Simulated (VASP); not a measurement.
Write the native input for VASP 6.6.1 that does the following.

- Task: relaxation of volume and atoms at fixed shape
- Functional: LDA
- Potentials or basis: VASP PAW LDA potentials, release 64 (Ca_sv, O)
- Cutoff: 600 eV
- k mesh: 8 × 8 × 8
- Occupations: gaussian, width 0.01 eV
- Spin: no spin polarisation
- Dipole correction: no
- Further INCAR settings: ALGO = Normal; EDIFF = 1e-07; IBRION = 2; EDIFFG = -0.03; NSW = 50; ISIF = 8

The structure of CaO lies in POSCAR:

```
CaO
1.0
    0.0000000000      2.4065000000      2.4065000000
    2.4065000000      0.0000000000      2.4065000000
    2.4065000000      2.4065000000      0.0000000000
Ca O
1 1
Direct
    0.0000000000      0.0000000000      0.0000000000
    0.5000000000      0.5000000000      0.5000000000
```

The input as run:

INCAR

```
PREC = Accurate
ENCUT = 600
EDIFF = 1E-7
ISMEAR = 0
SIGMA = 0.01
LREAL = False
LASPH = True
NELM = 120
ALGO = Normal
ISIF = 8
LWAVE = False
LCHARG = False
IBRION = 2
NSW = 50
EDIFFG = -0.03
GGA_COMPAT = False
NELMIN = 4
```

KPOINTS

```
Automatic mesh
0
Gamma
  8 8 8
```

Potentials or basis: VASP PAW LDA potentials, release 64 (Ca_sv, O).

The run is started by

```bash
$ cat potpaw_LDA.64/Ca_sv/POTCAR potpaw_LDA.64/O/POTCAR > POTCAR
$ mpirun -np 1 vasp_std > vasp.out
```

It gave:

```
Relaxed volume                        : 13.12 Å³/atom
Relaxed cell                          : a = 3.336 Å, b = 3.336 Å, c = 3.336 Å, α = 60.00°, β = 60.00°, γ = 60.00°
Space group after relaxing (to 0.1 Å) : Fm-3m (No. 225)
Energy gained by relaxing             : 18.1 meV/atom
Ionic steps                           : 3
Pressure after relaxing               : 0.0 GPa
Band gap on the k mesh                : 3.43 eV (least direct gap 3.79 eV)
```

Run time: 22 s on 1 thread of Intel Xeon 8481C, with other jobs on the host, peak memory 0.16 GiB.
